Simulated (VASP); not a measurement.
# C (C2/m) in VASP: settings compared

The runs below take C through relaxation of cell and atoms, with RPBE, PBE0.

All numbers are computed with VASP 6.6.1; they aren't measurements. Logs are shortened: lines on timing, memory, paths and dates and some standing lists are left out, and cuts for length are marked.

## Step 1: The cell of the first run

The structure is monoclinic, space group C2/m (No. 12). The conventional cell has a = 4.255 Å, b = 2.457 Å, c = 3.765 Å, α = 90.00°, β = 111.49°, γ = 90.00°. C (site symmetry m) has 3 C at 1.42 Å within 1.9 Å.

## Step 2: Relaxation of cell and atoms, RPBE

File INCAR:

```
SYSTEM = C
PREC = Accurate
ENCUT = 1300
EDIFF = 1E-7
ISMEAR = -1
SIGMA = 0.05
LREAL = .False.
LASPH = .True.
NELM = 120
ALGO = Normal
ISIF = 3
LWAVE = .False.
LCHARG = .False.
GGA = RP
IBRION = 2
NSW = 60
EDIFFG = -0.01
GGA_COMPAT = .False.
NELMIN = 4
```

File KPOINTS:

```
Automatic mesh
0
Gamma
  13 13 8
  0 0 0
```

File POSCAR:

```
C
1.0
    2.1273203072     -1.2282824400      0.0000000000
    2.1273203072      1.2282824400      0.0000000000
   -1.3790696309      0.0000000000      3.5028300786
C
2
Direct
    0.1666444700      0.1666444700      0.9999069600
    0.8333555300      0.8333555300      0.0000930400
```

Potentials or basis: VASP PAW PBE potentials, release 64 (C_h).

Run with:

```sh
cat potpaw_PBE.64/C_h/POTCAR > POTCAR
mpirun -np 1 vasp_std > vasp.out
```

OUTCAR:

```text
SYSTEM = C
   PREC = Accurate
   ENCUT = 1300
   EDIFF = 1E-7
   ISMEAR = -1
   LREAL = .False.
   LASPH = .True.
   NELM = 120
   ISIF = 3
   GGA = RP
   IBRION = 2
   NSW = 60
   EDIFFG = -0.01
   NELMIN = 4

 ion  position               nearest neighbor table
   1  0.167  0.167  1.000-   2 1.42   2 1.42   2 1.42
   2  0.833  0.833  0.000-   1 1.42   1 1.42   1 1.42

  LATTYP: Found a base centered monoclinic cell.
 ALAT       =     4.2546406144
 B/A-ratio  =     0.5773848141
 C/A-ratio  =     0.8848045598
 COS(beta)  =    -0.3663329314

  Lattice vectors:

 A1 = (   2.1273203072,  -1.2282824400,   0.0000000000)
 A2 = (   2.1273203072,   1.2282824400,   0.0000000000)
 A3 = (  -1.3790696309,   0.0000000000,   3.5028300786)

Analysis of symmetry for initial positions (statically):
=====================================================================
 Subroutine PRICEL returns:
 Original cell was already a primitive cell.

 Routine SETGRP: Setting up the symmetry group for a
 base centered monoclinic supercell.

 Subroutine GETGRP returns: Found  4 space group operations
 (whereof  4 operations were pure point group operations)
 out of a pool of  4 trial point group operations.

The static configuration has the point symmetry C_2h.

Analysis of symmetry for dynamics (positions and initial velocities):
=====================================================================
 Subroutine PRICEL returns:
 Original cell was already a primitive cell.

 Routine SETGRP: Setting up the symmetry group for a
 base centered monoclinic supercell.

 Subroutine GETGRP returns: Found  4 space group operations
 (whereof  4 operations were pure point group operations)
 out of a pool of  4 trial point group operations.

The dynamic configuration has the point symmetry C_2h.

 Subroutine INISYM returns: Found  4 space group operations
 (whereof  4 operations are pure point group operations),
 and found     1 'primitive' translations

----------------------------------------------------------------------------------------

                                     Primitive cell

  volume of cell :      18.3054

  direct lattice vectors                    reciprocal lattice vectors
     2.127320307 -1.228282440  0.000000000     0.235037478 -0.407072497  0.092534619
     2.127320307  1.228282440  0.000000000     0.235037478  0.407072497  0.092534619
    -1.379069631  0.000000000  3.502830079     0.000000000  0.000000000  0.285483446

  length of vectors
     2.456454649  2.456454649  3.764525416     0.479075453  0.479075453  0.285483446

[... 105 lines left out ...]
   GGA     = RP    functional components
   LHFCALC =     F    Hartree Fock is set to
   AEXX    =    0.0000 exact exchange contribution
   IVDW    =     0    specifies the selected vdW correction
   LEPSILON=     F    determine dielectric tensor
   LRPA    =     F    only Hartree local field effects (RPA)
 conjugate gradient relaxation of ions
 non-spin polarized calculation
  energy-cutoff  :     1300.00
  volume of cell :       18.31
 maximum number of plane-waves:      1968
 NGX is ok and might be reduce to    30

--------------------------------------- Ionic step        1  -------------------------------------------

 number of electron       8.0000000 magnetization

 Free energy of the ion-electron system (eV)
  ---------------------------------------------------
  ext. energy  EPLUGINS =         0.00000000
  ---------------------------------------------------
  free energy    TOTEN  =       -17.62477055 eV

  energy without entropy =      -17.62476960  energy(sigma->0) =      -17.62477008

------------------------ aborting loop because EDIFF is reached ----------------------------------------

  FORCE on cell =-STRESS in cart. coord.  units (eV):
  Direction    XX          YY          ZZ          XY          YZ          ZX
  --------------------------------------------------------------------------------------
  -------------------------------------------------------------------------------------
  Total        1.0342737      1.0263027      0.4570490      0.0000000      0.0000000     -0.0031736
  in kB       90.5244432     89.8267876     40.0030513      0.0000000      0.0000000     -0.2777708
  external PRESSURE =      73.4514274 kB  Pullay stress =       0.0000000 kB
[... 89 lines left out ...]
  FREE ENERGIE OF THE ION-ELECTRON SYSTEM (eV)
  ---------------------------------------------------
  free  energy   TOTEN  =       -17.6340408605 eV

  energy  without entropy=      -17.6340396539  energy(sigma->0) =      -17.63404026

 E-fermi :   4.2204     XC(G=0):  -9.0876

 val. band max:        3.6359810649   @ k =  -0.3077   0.3077   0.0000
 cond. band min:       4.8298272325   @ k =  -0.3077   0.3077   0.0000
 fundamental gap:      1.1938461676
 Fermi energy:         4.2203716568

 k-point     1 :       0.0000    0.0000    0.0000
  band No.  band energies     occupation
      1     -15.3370      2.00000
      2      -2.8798      2.00000
      3       1.1420      2.00000
      4       1.1637      2.00000
      5       7.9788      0.00000
      6      12.4165      0.00000
      7      12.4686      0.00000
      8      15.4929      0.00000
[... 243 lines left out ...]
 k-point    24 :       0.4615    0.1538    0.0000
  band No.  band energies     occupation
      1     -11.5250      2.00000
      2      -6.5245      2.00000
      3      -3.4233      2.00000
      4       1.0603      2.00000
      5       7.5413      0.00000
      6      13.6062      0.00000
      7      14.0144      0.00000
      8      17.7961      0.00000

 [... further k-points ...]

[... ionic steps 4 to 23 ...]

--------------------------------------- Ionic step       24  -------------------------------------------

 number of electron       8.0000000 magnetization

------------------------ aborting loop because EDIFF is reached ----------------------------------------
[... 67 lines left out ...]
--------------------------------------- Ionic step       26  -------------------------------------------

 number of electron       8.0000000 magnetization

 Free energy of the ion-electron system (eV)
  ---------------------------------------------------
  ext. energy  EPLUGINS =         0.00000000
  ---------------------------------------------------
  free energy    TOTEN  =       -17.67928417 eV

  energy without entropy =      -17.67928413  energy(sigma->0) =      -17.67928415

 E-fermi :   3.1099     XC(G=0):  -8.2543

 val. band max:        2.4124919467   @ k =  -0.3077   0.3077   0.0000
 cond. band min:       3.8241937835   @ k =  -0.3077   0.3846   0.2500
 fundamental gap:      1.4117018368
 Fermi energy:         3.1098595252

 k-point     1 :       0.0000    0.0000    0.0000
  band No.  band energies     occupation
      1     -16.4119      2.00000
      2      -4.2474      2.00000
      3       0.0559      2.00000
      4       0.0573      2.00000
      5       6.3011      0.00000
      6      11.3542      0.00000
      7      11.3553      0.00000
      8      14.4453      0.00000
[... 282 lines left out ...]
  FREE ENERGIE OF THE ION-ELECTRON SYSTEM (eV)
  ---------------------------------------------------
  free  energy   TOTEN  =       -17.6792841713 eV

  energy  without entropy=      -17.6792841347  energy(sigma->0) =      -17.67928415

 reached required accuracy - stopping structural energy minimisation
```

CONTCAR:

```text
C
   1.00000000000000
     2.1442896259579416   -1.2380349348347244   -0.0036272085061091
     2.1442896259579416    1.2380349348347244   -0.0036272085061091
    -1.3958002058572081    0.0000000000000000    4.4745668090394286
  C
     2
Direct
     0.1666828596427362    0.1666828596427362    0.0000339155261956
     0.8333171403572638    0.8333171403572638    0.9999660844738043

  0.00000000E+00  0.00000000E+00  0.00000000E+00
  0.00000000E+00  0.00000000E+00  0.00000000E+00
```

Run time: 54 min. Hardware: 1 thread of Intel Xeon Platinum 8488C (Sapphire Rapids), shared host; peak memory 0.32 GiB.

Results:

```
Free energy                           : -17.6793 eV
Relaxed volume                        : 11.87 Å³/atom
Relaxed cell                          : a = 2.476 Å, b = 2.476 Å, c = 4.687 Å, α = 105.03°, β = 105.03°, γ = 60.00°
Space group after relaxing (to 0.1 Å) : R-3m (No. 166)
Energy gained by relaxing             : 27.3 meV/atom
Ionic steps                           : 26
Pressure after relaxing               : 0.0 GPa
Largest force after relaxing          : 0.006 eV/Å
```

Forces in eV/Å, atoms in the order of the input:
```
C   -0.002  0.000 -0.005
C    0.002  0.000  0.005
```

Step by step:
| step | energy change (eV) | largest force (eV/Å) | pressure (GPa) | volume (Å³) |
| --- | --- | --- | --- | --- |
| 1 | 0.0000 | 0.0051 | 7.35 | 18.31 |
| 2 | 0.0255 | 0.0080 | -10.88 | 19.44 |
| 3 | -0.0093 | 0.0023 | 0.62 | 18.68 |
| 4 | -0.0138 | 0.0043 | 0.53 | 18.88 |
| 5 | -0.0252 | 0.0228 | 0.31 | 19.47 |
| 6 | -0.0406 | 0.0611 | 0.02 | 20.66 |
| 7 | -0.0533 | 0.1410 | -0.32 | 23.03 |
| 8 | 0.0694 | 3.4294 | 7.77 | 23.14 |
| 9 | -0.0538 | 0.0307 | 0.04 | 23.04 |
| 10 | -0.0538 | 0.0393 | 0.10 | 23.04 |
| 11 | -0.0538 | 0.0430 | 0.11 | 23.04 |
| 12 | -0.0521 | 0.3365 | 0.64 | 23.15 |
| 13 | -0.0539 | 0.0175 | 0.19 | 23.06 |
| 14 | -0.0539 | 0.0837 | -0.55 | 23.25 |
| 15 | -0.0540 | 0.0346 | -0.13 | 23.14 |
| 16 | -0.0541 | 0.0307 | -0.10 | 23.19 |
| 17 | -0.0542 | 0.0288 | -0.06 | 23.32 |
| 18 | -0.0543 | 0.0593 | 0.02 | 23.60 |
| 19 | -0.0543 | 0.0468 | -0.01 | 23.51 |
| 20 | -0.0544 | 0.0299 | 0.02 | 23.54 |
| 21 | -0.0545 | 0.0267 | 0.09 | 23.65 |
| 22 | -0.0543 | 0.1319 | 0.20 | 23.86 |
| 23 | -0.0545 | 0.0495 | 0.10 | 23.69 |
| 24 | -0.0545 | 0.0435 | 0.10 | 23.68 |
| 25 | -0.0545 | 0.0245 | 0.07 | 23.71 |
| 26 | -0.0545 | 0.0057 | 0.02 | 23.74 |

Final structure:
```yaml
crystal:
  lattice:
    - [2.14429, -1.23803, -0.00363]
    - [2.14429, 1.23803, -0.00363]
    - [-1.39580, 0.00000, 4.47457]
  atoms:
    - { symbol: C, position: [0.16668, 0.16668, 0.00003] }
    - { symbol: C, position: [0.83332, 0.83332, 0.99997] }
```

Caveat: the volume moved by over 15 % at a fixed basis, so the end points are rough; this functional lacks dispersion, which binds layers or chains, so the pressure and a relaxed spacing across them are unreliable; the PAW data sets were made with another functional, which shifts forces and pressure a little.

## Step 3: Relaxation of cell and atoms, PBE0

POSCAR is that of step 2.

File INCAR.step1:

```
  PREC = Accurate
  ENCUT = 600
  EDIFF = 1E-5
  ISMEAR = -1
  SIGMA = 0.05
  LREAL = F
  LASPH = T
  NELM = 60
  ALGO = Normal
  LWAVE = T
  LCHARG = F
  GGA = PE
  NBANDS = 11
```

File INCAR.step2:

```
  PREC = Accurate
  ENCUT = 600
  EDIFF = 1E-7
  ISMEAR = -1
  SIGMA = 0.05
  LREAL = F
  LASPH = T
  NELM = 60
  ALGO = Normal
  ISIF = 3
  LWAVE = F
  LCHARG = F
  GGA = PE
  LHFCALC = T
  AEXX = 0.25
  PRECFOCK = Normal
  IBRION = 2
  NSW = 60
  EDIFFG = -0.01
  ISTART = 1
```

File KPOINTS:

```
Automatic mesh
0
Gamma
  7 7 4
```

Potentials or basis: VASP PAW PBE potentials, release 64 (C).

Run with:

```sh
cat potpaw_PBE.64/C/POTCAR > POTCAR
cp INCAR.step1 INCAR
mpirun -np 1 vasp_std > vasp.out
cp INCAR.step2 INCAR
mpirun -np 1 vasp_std > vasp.out
```

Wall time 76 min (1 thread of Intel Xeon 6975P-C (Granite Rapids), shared host); peak memory 0.13 GiB.

It converged, with:

| Property | Result |
| --- | --- |
| Free energy | -22.2671 eV |
| Relaxed volume | 10.05 Å³/atom |
| Relaxed cell | a = 2.450 Å, b = 2.450 Å, c = 4.114 Å, α = 107.17°, β = 107.17°, γ = 60.00° |
| Space group after relaxing (to 0.1 Å) | R-3m (No. 166) |
| Energy gained by relaxing | 4.0 meV/atom |
| Ionic steps | 16 |
| Pressure after relaxing | 0.0 GPa |
| Largest force after relaxing | 0.008 eV/Å |

Forces on the atoms (eV/Å):
```
C   -0.002  0.000  0.007
C    0.002  0.000 -0.007
```

Stress tensor (GPa, compression positive):
```
-0.13  0.00 -0.01
 0.00 -0.08  0.00
-0.01  0.00  0.10
```

Step by step:
```
step  energy change (eV)  largest force (eV/Å)  pressure (GPa)  volume (Å³)
   1              0.0000                0.0110           -2.02        18.31
   2              0.0060                0.0120            6.79        18.00
   3             -0.0015                0.0051            0.60        18.21
   4             -0.0019                0.0051            0.55        18.27
   5             -0.0032                0.0341            0.42        18.46
   6             -0.0050                0.0932            0.17        18.83
   7             -0.0062                0.2149           -0.23        19.57
   8             -0.0065                0.1934           -0.19        19.60
   9             -0.0070                0.1473           -0.09        19.70
  10             -0.0074                0.1978            0.14        19.89
  11             -0.0078                0.1100            0.19        19.97
  12             -0.0080                0.0256            0.25        20.07
  13             -0.0080                0.0269            0.25        20.07
  14             -0.0080                0.0229            0.13        20.09
  15             -0.0080                0.0298           -0.02        20.10
  16             -0.0080                0.0077           -0.04        20.11
```

Final structure:
```yaml
crystal:
  lattice:
    - [2.12185, -1.22499, -0.00785]
    - [2.12185, 1.22499, -0.00785]
    - [-1.38850, 0.00000, 3.87287]
  atoms:
    - { symbol: C, position: [0.16665, 0.16665, 0.99995] }
    - { symbol: C, position: [0.83335, 0.83335, 0.00005] }
```

Caveat: the k points lie up to 0.43 Å⁻¹ apart in the final cell; this functional lacks dispersion, which binds layers or chains, so the pressure and a relaxed spacing across them are unreliable; the PAW data sets were made with another functional, which shifts forces and pressure a little.
